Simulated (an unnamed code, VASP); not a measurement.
# TePb: VASP beside the unnamed code

Contents of INCAR:

```
SYSTEM = TePb
PREC = Accurate ; ENCUT = 500
EDIFF = 1E-6 ; ISMEAR = 0
SIGMA = 0.01 ; LREAL = .False.
LASPH = .True. ; NELM = 120
ALGO = Normal ; ISIF = 2
LWAVE = .False. ; LCHARG = .False.
GGA = CA ; NBANDS = 17
GGA_COMPAT = .False.
```

KPOINTS

```
regular mesh
0
Gamma
  8 8 8
  0 0 0
```

The input POSCAR:

```
TePb
1.0
    0.0000000000      3.1588810034      3.1588810034
    3.1588810034      0.0000000000      3.1588810034
    3.1588810034      3.1588810034      0.0000000000
Pb Te
1 1
Direct
    0.0000000000      0.0000000000      0.0000000000
    0.5000000000      0.5000000000      0.5000000000
```

Input for the unnamed code:

```yaml
crystal:
  lattice:
    - [0.0, 3.1588810034, 3.1588810034]
    - [3.1588810034, 0.0, 3.1588810034]
    - [3.1588810034, 3.1588810034, 0.0]
  atoms:
    - { symbol: Pb, position: [0.0, 0.0, 0.0] }
    - { symbol: Te, position: [0.5, 0.5, 0.5] }
basis:
  ecutwfc: 420
kpoints:
  mp_grid: { grid: [8, 8, 8] }
  band_path:
    path:
      - [0.0, 0.0, 0.0]
      - [0.0, 0.0, 0.0]
      - [0.0, 0.0, 0.0]
      - [0.0, 0.0, 0.0]
      - [0.0, 0.0, 0.0]
      - [0.0, 0.0, 0.0]
      - [0.0, 0.0, 0.0]
      - [0.0, 0.0, 0.0]
      - [0.0, 0.0, 0.0]
      - [0.0, 0.0, 0.0]
      - [0.0, 0.0, 0.0]
      - [0.0, 0.0, 0.0]
      - [0.0, 0.0, 0.0]
      - [0.0, 0.0, 0.0]
      - [0.0, 0.0, 0.0]
      - [0.0, 0.0, 0.0]
      - [0.0, 0.0, 0.0]
      - [0.0, 0.0, 0.0]
      - [0.0, 0.0, 0.0]
      - [0.0, 0.0, 0.0]
      - [0.0, 0.0, 0.0]
      - [0.0, 0.0, 0.0]
      - [0.0, 0.0, 0.0]
      - [0.0, 0.0, 0.0]
      - [0.0, 0.0, 0.0]
      - [0.0, 0.0, 0.0]
      - [0.3, 0.3, 0.0]
      - [0.3166666667, 0.3166666667, 0.0]
      - [0.3333333333, 0.3333333333, 0.0]
      - [0.35, 0.35, 0.0]
      - [0.3666666667, 0.3666666667, 0.0]
      - [0.3833333333, 0.3833333333, 0.0]
      - [0.4, 0.4, 0.0]
      - [0.4166666667, 0.4166666667, 0.0]
      - [0.4333333333, 0.4333333333, 0.0]
      - [0.45, 0.45, 0.0]
      - [0.4666666667, 0.4666666667, 0.0]
      - [0.4833333333, 0.4833333333, 0.0]
      - [0.5, 0.5, 0.0]
      - [0.5, 0.5, 0.5]
      - [0.5, 0.5, 0.5]
      - [0.5, 0.5, 0.5]
      - [0.5, 0.5, 0.5]
      - [0.5, 0.5, 0.5]
      - [0.5, 0.5, 0.5]
      - [0.5, 0.5, 0.5]
      - [0.5, 0.5, 0.5]
      - [0.5, 0.5, 0.5]
      - [0.5, 0.5, 0.5]
      - [0.5, 0.5, 0.5]
      - [0.5, 0.5, 0.5]
      - [0.5, 0.5, 0.5]
      - [0.5, 0.5, 0.5]
      - [0.5, 0.5, 0.5]
      - [0.5, 0.5, 0.5]
      - [0.5, 0.5, 0.5]
      - [0.5, 0.5, 0.5]
      - [0.5, 0.5, 0.5]
      - [0.5, 0.5, 0.5]
      - [0.5, 0.5, 0.5]
      - [0.5, 0.5, 0.5]
      - [0.5, 0.5, 0.5]
      - [0.5, 0.5, 0.5]
      - [0.5, 0.5, 0.5]
      - [0.5, 0.5, 0.5]
    npoints: 1
hamiltonian:
  xc: lda
  pseudopotentials: { kind: paw, paw: { folder: soft_1 } }
scf:
  occupations: { method: fixed }
  n_extra_bands: 5
output:
  eigenvalues: true
```

Alike in both runs: task single point; functional LDA; k mesh 8 × 8 × 8; no spin polarisation.

```csv
,VASP,unnamed code
version,VASP 6.6.1,unnamed code
potentials or method,"VASP PAW LDA potentials, release 64 (Pb_d, Te), cutoff 500 eV","scalar-relativistic, plane waves, PAW"
occupations,"gaussian, width 0.01 eV",fixed
valence electrons in the cell,20,30
```

|  | VASP | unnamed code | unnamed code less VASP |
| --- | --- | --- | --- |
| gap on the k mesh at the Fermi level (eV) | 0.48 | 0.51 | +0.023 |
| least direct gap on the mesh (eV) | 0.48 | 0.51 | +0.023 |

LDA's correlation is that of Perdew and Zunger in VASP and of Perdew and Wang (1992) in the unnamed code. VASP's potentials hold 20 valence electrons a cell and the unnamed code's 30, so a difference there can come from the potentials and not from the codes.

Spin-orbit coupling is off throughout.

Run times:

|  | VASP | unnamed code |
| --- | --- | --- |
| wall time | not given | 0.99 s |
| run on | 1 core | 4 threads |
| processor | Intel Xeon 6975P-C | Intel Xeon Platinum 8559C (Emerald Rapids) |
| launch command | `mpirun -np 1 vasp_std > vasp.out` | `dft run input.yaml --threads 4 --pin off --max-ram 10240MiB --backend cpu --events-out ev --progress --plain --runs-dir out` |

Each time is that of a single run on a shared host, so it is rough. A time includes anything else that the run computed. The unnamed code was a development build. These times show the scale of the cost.
